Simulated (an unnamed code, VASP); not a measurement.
# Al3GaN4 in VASP and in the unnamed code

INCAR

```
SYSTEM = Al3GaN4
PREC = Accurate ; ENCUT = 520
EDIFF = 1E-6 ; ISMEAR = 0
SIGMA = 0.1 ; LREAL = .False.
LASPH = .True. ; NELM = 80
ALGO = Normal ; ISIF = 2
LWAVE = .False. ; LCHARG = .False.
GGA = PE ; NBANDS = 31
```

The input KPOINTS:

```
Automatic mesh
0
Gamma
  4 4 6
  0 0 0
```

The input POSCAR:

```
Al3GaN4
1.0
    3.3522266300     -4.7407643700      0.0000000000
    3.3522266300      4.7407643700      0.0000000000
    0.0000000000      0.0000000000      3.3522266300
Al Ga N
3 1 4
Direct
    0.0000000000      0.0000000000      0.0000000000
    0.0000000000      0.5000000000      0.5000000000
    0.5000000000      0.0000000000      0.5000000000
    0.5000000000      0.5000000000      0.0000000000
    0.7500000000      0.2500000000      0.0000000000
    0.2500000000      0.7500000000      0.0000000000
    0.7500000000      0.7500000000      0.5000000000
    0.2500000000      0.2500000000      0.5000000000
```

Input for the unnamed code:

```yaml
crystal:
  lattice:
    - [3.35222663, -4.74076437, 0.0]
    - [3.35222663, 4.74076437, 0.0]
    - [0.0, 0.0, 3.35222663]
  atoms:
    - { symbol: Al, position: [0.0, 0.0, 0.0] }
    - { symbol: Al, position: [0.0, 0.5, 0.5] }
    - { symbol: Al, position: [0.5, 0.0, 0.5] }
    - { symbol: Ga, position: [0.5, 0.5, 0.0] }
    - { symbol: "N", position: [0.75, 0.25, 0.0] }
    - { symbol: "N", position: [0.25, 0.75, 0.0] }
    - { symbol: "N", position: [0.75, 0.75, 0.5] }
    - { symbol: "N", position: [0.25, 0.25, 0.5] }
basis:
  ecutwfc: 420
kpoints:
  mp_grid: { grid: [4, 4, 6] }
hamiltonian:
  xc: pbe
scf:
  occupations: { method: gaussian, width: 0.1 }
  lower_state_search: "off"
output:
  forces: true
  stress: true
  eigenvalues: true
```

Alike in both runs: task single point; functional PBE; k mesh 4 × 4 × 6; occupations gaussian, width 0.1 eV; no spin polarisation.

```csv
,VASP,unnamed code
version,VASP 6.6.1,unnamed code
potentials or method,"VASP PAW PBE potentials, release 64 (Al, Ga_d, N), cutoff 520 eV","scalar-relativistic, plane waves, PAW"
valence electrons in the cell,42,42
```

```tsv
	VASP	unnamed code	unnamed code less VASP
gap on the k mesh at the Fermi level (eV)	none	none	-
rms of the force components (eV/Å)	0.189	0.185	-0.0044
```

Atom by atom the forces differ by 0.004 eV/Å (rms over components). A gap of «none» marks a metal or a gap that the smearing closes.

How long it took:

|  | VASP | unnamed code |
| --- | --- | --- |
| wall time | not given | 7.7 s |
| run on | 1 core | 1 thread |
| processor | Intel Xeon 6975P-C (Granite Rapids) | Intel Xeon at 2.7 GHz |
| launch command | `mpirun -np 1 vasp_std > vasp.out` | `dft run input.yaml --threads 1 --pin off --max-ram 2560MiB --backend cpu --events-out ev --progress --plain --runs-dir out` |

Each run was timed once on a shared host, so it is rough. A time includes anything else that the run computed. The unnamed code was a development build. These times show the scale of the cost.
